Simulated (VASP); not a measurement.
A run of VASP 6.6.1:

File INCAR:

```
SYSTEM = Er2O
PREC = Accurate
ENCUT = 600
EDIFF = 1E-6
ISMEAR = 0
SIGMA = 0.2
LREAL = .FALSE.
LASPH = .TRUE.
NELM = 200
ALGO = Normal
ISIF = 2
LWAVE = .FALSE.
LCHARG = .FALSE.
GGA = PE
NBANDS = 33
GGA_COMPAT = .FALSE.
LMAXMIX = 6
```

The input KPOINTS:

```
Automatic mesh
0
G
  6 6 2
  0 0 0
```

Contents of POSCAR:

```
Er2O
1.0
    3.4719893889      0.0000000000      0.0000000000
   -1.7359946945      3.0068310125      0.0000000000
    0.0000000000      0.0000000000     11.2443028867
Er O
4 2
Direct
    0.3333333333      0.6666666667      0.1188984209
    0.3333333333      0.6666666667      0.6188984209
    0.6666666667      0.3333333333      0.3811015791
    0.6666666667      0.3333333333      0.8811015791
    0.0000000000      0.0000000000      0.5000000000
    0.0000000000      0.0000000000      0.0000000000
```

Potentials or basis: VASP PAW PBE potentials, release 64 (Er_3, O), 4f in core.

Command:

```console
$ cat potpaw_PBE.64/Er_3/POTCAR potpaw_PBE.64/O/POTCAR > POTCAR
$ mpirun -np 1 vasp_std > vasp.out
```

Hardware: 1 thread of Intel(R) Xeon(R) 6975P-C (Granite Rapids) (shared host).

Task: How long does it take, and how much memory?

Result: It took 45 s on 1 thread of Intel(R) Xeon(R) 6975P-C (Granite Rapids), on a shared host, peak memory 0.27 GiB. Counts: scf iterations 14, k points 14.
